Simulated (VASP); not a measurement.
# Tl (Pm-3m) in VASP: further runs

Tl is run at these levels: LDA; tasks: relaxation of cell and atoms, single point.

Everything below comes from runs of VASP 6.6.1. Logs are shortened: lines on timing, memory, paths and dates and some standing lists are left out, and cuts for length are marked.

## Step 1: The cell of the first run

Symmetry: Pm-3m, No. 221, cubic system. Conventional cell: a = 3.057 Å, b = 3.057 Å, c = 3.057 Å, α = 90.00°, β = 90.00°, γ = 90.00°. Within 4.0 Å of Tl (site symmetry m-3m) lie 6 Tl at 3.06 Å.

This isn't the form of Tl at room conditions, which is hcp.

## Step 2: Relaxation of cell and atoms, LDA, target pressure 1.2 GPa, at which the enthalpy is minimised

Contents of INCAR:

```
SYSTEM = Tl
ALGO     = Normal         ! electronic algorithm
EDIFF    = 1E-6           ! SCF threshold, eV
EDIFFG   = -0.005         ! ionic threshold
ENCUT    = 600            ! plane-wave cutoff, eV
GGA      = CA             ! functional
IBRION   = 2              ! ionic algorithm
ISIF     = 3              ! what is computed and relaxed
ISMEAR   = -1             ! smearing method
LASPH    = .TRUE.         ! aspherical terms in the spheres
LCHARG   = .FALSE.        ! write CHGCAR
LREAL    = .FALSE.        ! projectors in reciprocal space
LWAVE    = .FALSE.        ! write WAVECAR
NELM     = 100            ! most SCF steps
NSW      = 60             ! ionic steps
PREC     = Accurate       ! precision mode
PSTRESS  = 12.0         
SIGMA    = 0.05           ! smearing width, eV
```

Contents of KPOINTS:

```
k-points
0
G
  13 13 13
  0 0 0
```

Contents of POSCAR:

```
Tl
1.0
    3.0571064392      0.0000000000      0.0000000000
    0.0000000000      3.0571064392      0.0000000000
    0.0000000000      0.0000000000      3.0571064392
Tl
1
Direct
    0.0000000000      0.0000000000      0.0000000000
```

Potentials or basis: VASP PAW LDA potentials, release 64 (Tl_d).

Run with:

```sh
> cat potpaw_LDA.64/Tl_d/POTCAR > POTCAR
> mpirun -np 1 vasp_std > vasp.out
```

OUTCAR:

```text
SYSTEM = Tl
   EDIFF = 1E-6
   EDIFFG = -0.005
   ENCUT = 600
   GGA = CA
   IBRION = 2
   ISIF = 3
   ISMEAR = -1
   LASPH = .TRUE.
   LREAL = .FALSE.
   NELM = 100
   NSW = 60
   PREC = Accurate
   PSTRESS = 12.0

 ion  position               nearest neighbor table
   1  0.000  0.000  0.000-

  LATTYP: Found a simple cubic cell.
 ALAT       =     3.0571064392

  Lattice vectors:

 A1 = (   3.0571064392,   0.0000000000,   0.0000000000)
 A2 = (   0.0000000000,   3.0571064392,   0.0000000000)
 A3 = (   0.0000000000,   0.0000000000,   3.0571064392)

Analysis of symmetry for initial positions (statically):
=====================================================================
 Subroutine PRICEL returns:
 Original cell was already a primitive cell.

 Routine SETGRP: Setting up the symmetry group for a
 simple cubic supercell.

 Subroutine GETGRP returns: Found 48 space group operations
 (whereof 48 operations were pure point group operations)
 out of a pool of 48 trial point group operations.

The static configuration has the point symmetry O_h .

Analysis of symmetry for dynamics (positions and initial velocities):
=====================================================================
 Subroutine PRICEL returns:
 Original cell was already a primitive cell.

 Routine SETGRP: Setting up the symmetry group for a
 simple cubic supercell.

 Subroutine GETGRP returns: Found 48 space group operations
 (whereof 48 operations were pure point group operations)
 out of a pool of 48 trial point group operations.

The dynamic configuration has the point symmetry O_h .

 Subroutine INISYM returns: Found 48 space group operations
 (whereof 48 operations are pure point group operations),
 and found     1 'primitive' translations

----------------------------------------------------------------------------------------

                                     Primitive cell

  volume of cell :      28.5714

  direct lattice vectors                    reciprocal lattice vectors
     3.057106439  0.000000000  0.000000000     0.327106700  0.000000000  0.000000000
     0.000000000  3.057106439  0.000000000     0.000000000  0.327106700  0.000000000
     0.000000000  0.000000000  3.057106439     0.000000000  0.000000000  0.327106700

  length of vectors
     3.057106439  3.057106439  3.057106439     0.327106700  0.327106700  0.327106700

  position of ions in fractional coordinates (direct lattice)
     0.000000000  0.000000000  0.000000000

  ion indices of the primitive-cell ions
   primitive index   ion index
                 1           1

----------------------------------------------------------------------------------------

 KPOINTS: k-points

Automatic generation of k-mesh.
 Grid dimensions read from file:
 generate k-points for:   13   13   13

 Generating k-lattice:

  Cartesian coordinates                     Fractional coordinates (reciprocal lattice)
     0.025162054  0.000000000  0.000000000     0.076923077  0.000000000  0.000000000
     0.000000000  0.025162054  0.000000000     0.000000000  0.076923077  0.000000000
     0.000000000  0.000000000  0.025162054     0.000000000  0.000000000  0.076923077

  Length of vectors
     0.025162054  0.025162054  0.025162054

  Shift w.r.t. Gamma in fractional coordinates (k-lattice)
     0.000000000  0.000000000  0.000000000

 Subroutine IBZKPT returns following result:
 ===========================================

 Found     84 irreducible k-points:

 Following reciprocal coordinates:
            Coordinates               Weight
  0.000000  0.000000  0.000000      1.000000
  0.076923  0.000000  0.000000      6.000000
  0.153846  0.000000  0.000000      6.000000
  0.230769  0.000000  0.000000      6.000000
  0.307692  0.000000  0.000000      6.000000
  0.384615  0.000000  0.000000      6.000000
[... 16 lines left out ...]
  0.307692  0.307692  0.000000     12.000000
  0.384615  0.307692  0.000000     24.000000
 [... further k-points ...]
   k-points           NKPTS =     84   k-points in BZ     NKDIM =     84   number of bands    NBANDS=     10
   number of dos      NEDOS =    301   number of ions     NIONS =      1
   total plane-waves  NPLWV =  13824
   dimension x,y,z NGX =    24 NGY =   24 NGZ =   24
   dimension x,y,z NGXF=    48 NGYF=   48 NGZF=   48
   ions per type =               1
   NGX,Y,Z   is equivalent  to a cutoff of  13.05, 13.05, 13.05 a.u.
   NGXF,Y,Z  is equivalent  to a cutoff of  26.10, 26.10, 26.10 a.u.
 SYSTEM =  Tl
   PREC   = accura    normal or accurate (medium, high low for compatibility)
   ISTART =      0    job   : 0-new  1-cont  2-samecut
   ICHARG =      2    charge: 1-file 2-atom 10-const
   ISPIN  =      1    spin polarized calculation?
   LNONCOLLINEAR =      F non collinear calculations
   LSORBIT =      F    spin-orbit coupling
   LASPH  =      T    aspherical Exc in radial PAW
   ENCUT  =  600.0 eV  44.10 Ry    6.64 a.u.   6.11  6.11  6.11*2*pi/ulx,y,z
   NELM   =    100;   NELMIN=  2; NELMDL= -5     # of ELM steps
   EDIFF  = 0.1E-05   stopping-criterion for ELM
   LREAL  =      F    real-space projection
   EDIFFG = -.5E-02   stopping-criterion for IOM
   NSW    =     60    number of steps for IOM
   IBRION =      2    ionic relax: 0-MD 1-quasi-New 2-CG
   NFREE  =      1    steps in history (QN), initial steepest desc. (CG)
   ISIF   =      3    stress and relaxation
   ISYM   =      2    0-nonsym 1-usesym 2-fastsym
   POTIM  = 0.5000    time-step for ionic-motion
   TEBEG  =    0.0;   TEEND  =   0.0 temperature during run
   PSTRESS=   12.0 pullay stress
   NELECT =      13.0000    total number of electrons
   NUPDOWN=      -1.0000    fix difference up-down
   EMIN   =  10.00;   EMAX   =-10.00  energy-range for DOS
   EFERMI =   0.00;   METHOD = LEGACY
   ISMEAR =    -1;   SIGMA  =   0.05  broadening in eV -4-tet -1-fermi 0-gaus
   EFERMI_NEDOS =   21; number of points for ismear=-14 and -15
   IALGO  =     38    algorithm
   IMIX   =      4    mixing-type and parameters
     AMIX     =   0.40;   BMIX     =  1.00
     AMIX_MAG =   1.60;   BMIX_MAG =  1.00
  volume/ion in A,a.u.               =      28.57       192.81
  Fermi-wavevector in a.u.,A,eV,Ry     =   1.259154  2.379455 21.571600  1.585468
  Thomas-Fermi vector in A             =   2.392728
   LORBIT       =      0    0 simple, 1 ext, 2 COOP (PROOUT), +10 PAW based schemes
   GGA     = CA    functional components
   LHFCALC =     F    Hartree Fock is set to
   AEXX    =    0.0000 exact exchange contribution
   IVDW    =     0    specifies the selected vdW correction
   LEPSILON=     F    determine dielectric tensor
   LRPA    =     F    only Hartree local field effects (RPA)
 conjugate gradient relaxation of ions
 non-spin polarized calculation
  energy-cutoff  :      600.00
  volume of cell :       28.57
 maximum number of plane-waves:       970
   NGX = 13   NGY = 13   NGZ = 13

--------------------------------------- Ionic step        1  -------------------------------------------

 number of electron      13.0000003 magnetization

 Free energy of the ion-electron system (eV)
  ---------------------------------------------------
  ext. energy  EPLUGINS =         0.00000000
  ---------------------------------------------------
  free energy    TOTEN  =        -2.79758802 eV

  energy without entropy =       -2.79113837  energy(sigma->0) =       -2.79436320

------------------------ aborting loop because EDIFF is reached ----------------------------------------

  FORCE on cell =-STRESS in cart. coord.  units (eV):
  Direction    XX          YY          ZZ          XY          YZ          ZX
  --------------------------------------------------------------------------------------
  -------------------------------------------------------------------------------------
  Total        0.2507147      0.2507147      0.2507147     -0.0000000     -0.0000000     -0.0000000
  in kB       14.0591392     14.0591392     14.0591392     -0.0000000     -0.0000000     -0.0000000
  external PRESSURE =       2.0591392 kB  Pullay stress =      12.0000000 kB
[... 59 lines left out ...]
  enthalpy is  TOTEN    =        -2.5836738569 eV   P V=        0.2151336484

--------------------------------------- Ionic step        3  -------------------------------------------

 number of electron      13.0000002 magnetization

 Free energy of the ion-electron system (eV)
  ---------------------------------------------------
  ext. energy  EPLUGINS =         0.00000000
  ---------------------------------------------------
  free energy    TOTEN  =        -2.79857787 eV

  energy without entropy =       -2.79210298  energy(sigma->0) =       -2.79534042

 E-fermi :   6.3158     XC(G=0): -10.3937

 val. band max:        6.3096372845   @ k =   0.3846   0.2308   0.2308
 cond. band min:       6.3184877200   @ k =   0.4615   0.3077   0.3077
 fundamental gap:      0.0088504355
 Fermi energy:         6.3157767277

 k-point     1 :       0.0000    0.0000    0.0000
  band No.  band energies     occupation
      1      -6.1920      2.00000
      2      -6.1920      2.00000
      3      -4.8401      2.00000
      4      -4.8401      2.00000
      5      -4.8401      2.00000
      6      -4.0729      2.00000
      7      13.5433      0.00000
      8      13.5433      0.00000
      9      13.5433      0.00000
     10      16.9766      0.00000
[... 287 lines left out ...]
 k-point    24 :       0.3846    0.3077    0.0000
  band No.  band energies     occupation
      1      -5.8628      2.00000
      2      -5.6204      2.00000
      3      -5.1497      2.00000
      4      -5.0666      2.00000
      5      -4.9474      2.00000
      6       0.2015      2.00000
      7       5.9753      1.99779
      8       8.6075      0.00000
      9      14.1834      0.00000
     10      18.2738      0.00000

 [... further k-points ...]

------------------------ aborting loop because EDIFF is reached ----------------------------------------

  FORCE on cell =-STRESS in cart. coord.  units (eV):
  Direction    XX          YY          ZZ          XY          YZ          ZX
  --------------------------------------------------------------------------------------
  -------------------------------------------------------------------------------------
  Total        0.2106954      0.2106954      0.2106954      0.0000000      0.0000000     -0.0000000
  in kB       11.7650840     11.7650840     11.7650840      0.0000000      0.0000000     -0.0000000
  external PRESSURE =      -0.2349160 kB  Pullay stress =      12.0000000 kB
[... 16 lines left out ...]
  FREE ENERGIE OF THE ION-ELECTRON SYSTEM (eV)
  ---------------------------------------------------
  free  energy   TOTEN  =        -2.7985778662 eV

  energy  without entropy=       -2.7921029763  energy(sigma->0) =       -2.79534042

  enthalpy is  TOTEN    =        -2.5836754152 eV   P V=        0.2149024510

 reached required accuracy - stopping structural energy minimisation
```

Wall time 21 s (1 thread of AMD EPYC 7R13 (Zen 3), shared host); peak memory 0.12 GiB.

Results:

- Free energy: -2.7986 eV
- Relaxed volume: 28.69 Å³/atom
- Relaxed cell: a = 3.061 Å, b = 3.061 Å, c = 3.061 Å, α = 90.00°, β = 90.00°, γ = 90.00°
- Space group after relaxing (to 0.1 Å): Pm-3m (No. 221)
- Energy change on relaxing (the run minimises the enthalpy): -1.0 meV/atom
- Ionic steps: 3
- Pressure after relaxing: 1.2 GPa
- Band gap on the k mesh: zero (an odd number of electrons rules out a gap without spin polarisation)

The path:
```tsv
step	energy change (eV)	largest force (eV/Å)	pressure (GPa)	volume (Å³)
1	0.0000	0.0000	1.41	28.57
2	-0.0012	0.0000	1.12	28.72
3	-0.0010	0.0000	1.18	28.69
```

Final structure:
```xyz
1
Lattice="3.0614 0.0000 0.0000 0.0000 3.0614 0.0000 0.0000 0.0000 3.0614" Properties=species:S:1:pos:R:3 pbc="T T T"
Tl    0.0000    0.0000    0.0000
```

Caveat: the cell is relaxed towards a set pressure, so the run minimises the enthalpy, not the energy; spin-orbit coupling is left out, which moves the levels of the heavy elements.

## Step 3: Relaxation of cell and atoms, LDA, target pressure 1.2 GPa, at which the enthalpy is minimised

Contents of INCAR:

```
SYSTEM = Tl
ALGO = Normal
EDIFF = 1E-7
EDIFFG = -0.005
ENCUT = 600
GGA = CA
IBRION = 2
ISIF = 3
ISMEAR = -1
LASPH = .True.
LCHARG = .False.
LREAL = .False.
LWAVE = .False.
NELM = 80
NSW = 32
PREC = Accurate
PSTRESS = 12.0
SIGMA = 0.05
```

Contents of KPOINTS:

```
k-points
0
Gamma
  13 13 13
  0 0 0
```

Contents of POSCAR:

```
Tl
1.0
    3.0587600831      0.0000000000      0.0000000000
    0.0000000000      3.0587600831      0.0000000000
    0.0000000000      0.0000000000      3.0587600831
Tl
1
Direct
    0.0000000000      0.0000000000      0.0000000000
```

Potentials or basis: VASP PAW LDA potentials, release 64 (Tl_d).

Run with:

```sh
> cat potpaw_LDA.64/Tl_d/POTCAR > POTCAR
> mpirun -np 1 vasp_std > vasp.out
```

It took 11 s on 1 thread of Intel Xeon 8481C, shared host; peak memory 0.15 GiB.

Results (log left out):

- Free energy: -2.7987 eV
- Relaxed volume: 28.71 Å³/atom
- Relaxed cell: a = 3.062 Å, b = 3.062 Å, c = 3.062 Å, α = 90.00°, β = 90.00°, γ = 90.00°
- Space group after relaxing (to 0.1 Å): Pm-3m (No. 221)
- Energy change on relaxing (the run minimises the enthalpy): -0.7 meV/atom
- Ionic steps: 2
- Pressure after relaxing: 1.2 GPa
- Band gap on the k mesh: zero (an odd number of electrons rules out a gap without spin polarisation)

The path:
```
step  energy change (eV)  largest force (eV/Å)  pressure (GPa)  volume (Å³)
   1              0.0000                0.0000            1.33        28.62
   2             -0.0007                0.0000            1.19        28.71
```

Final structure:
```cif
data_structure
_symmetry_space_group_name_H-M 'P 1'
_symmetry_Int_Tables_number 1
_cell_length_a 3.0621
_cell_length_b 3.0621
_cell_length_c 3.0621
_cell_angle_alpha 90.000
_cell_angle_beta 90.000
_cell_angle_gamma 90.000
_cell_volume 28.71
loop_
_atom_site_label
_atom_site_type_symbol
_atom_site_fract_x
_atom_site_fract_y
_atom_site_fract_z
_atom_site_occupancy
Tl1 Tl 0.00000 0.00000 0.00000 1
```

Levels at points of the mesh, in eV from the Fermi level:
```tsv
k point	band 4	band 5	band 6	band 7	band 8	band 9
(0.00, 0.00, 0.00)	-11.16	-11.16	-10.38	7.22	7.22	7.22
```

Caveat: the cell is relaxed towards a set pressure, so the run minimises the enthalpy, not the energy; spin-orbit coupling is left out, which moves the levels of the heavy elements.

## Step 4: Single point, LDA

Contents of INCAR:

```
SYSTEM = Tl
PREC = Accurate
ENCUT = 520
EDIFF = 1E-6
ISMEAR = -1
SIGMA = 0.05
LREAL = .False.
LASPH = .True.
NELM = 100
ALGO = Normal
ISIF = 2
LWAVE = .False.
LCHARG = .False.
GGA = CA
NBANDS = 12
```

Contents of KPOINTS:

```
regular mesh
0
Gamma
  13 13 13
  0 0 0
```

POSCAR is that of step 3.

Run with:

```sh
> cat potpaw_LDA.64/Tl_d/POTCAR > POTCAR
> mpirun -np 1 vasp_std > vasp.out
```

It took 8.4 s on 1 thread of Intel Xeon 8481C, shared host; peak memory 0.15 GiB.

Results (log left out):

- Free energy: -2.7980 eV
- Pressure: 1.3 GPa
- Band gap on the k mesh: zero (an odd number of electrons rules out a gap without spin polarisation)

Levels at points of the mesh, in eV from the Fermi level:
```
           k point  band 4  band 5  band 6  band 7  band 8  band 9
(0.00, 0.00, 0.00)  -11.16  -11.16  -10.41    7.24    7.24    7.24
```

Caveat: spin-orbit coupling is left out, which moves the levels of the heavy elements.

[end of part 1 of 2]
